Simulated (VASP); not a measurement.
# Al2O: single point with PBE

Crystal: Al2O.

```xyz
3
Lattice="0.0000 2.8742 2.8457 2.8742 0.0000 2.8457 2.8742 2.8742 0.0000" Properties=species:S:1:pos:R:3 pbc="T T T"
Al    1.4371    1.4371    1.4229
Al    4.3113    4.3113    4.2686
O     0.0000    0.0000    0.0000
```

| Item | Value |
| --- | --- |
| Program | VASP 6.6.1 |
| Task | single point |
| Functional | PBE |
| Potentials or basis | VASP PAW PBE potentials, release 64 (Al, O) |
| Cutoff | 600 eV |
| k mesh | 11 × 11 × 11 |
| Occupations | fermi-dirac, width 0.05 eV |
| Spin | no spin polarisation |

```json
{
  "Pressure": "-1.1 GPa",
  "Band gap on the k mesh": "zero (bands 6 and 7 overlap by 1.74 eV)"
}
```

Stress tensor (GPa, compression positive):
```
-0.77  0.00  0.00
 0.00 -0.77  0.00
 0.00  0.00 -1.82
```

Levels at points of the mesh, in eV from the Fermi level:
| k point | band 3 | band 4 | band 5 | band 6 | band 7 | band 8 | band 9 | band 10 |
| --- | --- | --- | --- | --- | --- | --- | --- | --- |
| (0.00, 0.00, 0.00) | -4.29 | -4.29 | -4.27 | 1.58 | 1.69 | 1.69 | 4.24 | 6.32 |

Wall time 52 s on 1 thread of Intel(R) Xeon(R) Processor (Emerald Rapids) (shared host), peak memory 0.23 GiB.
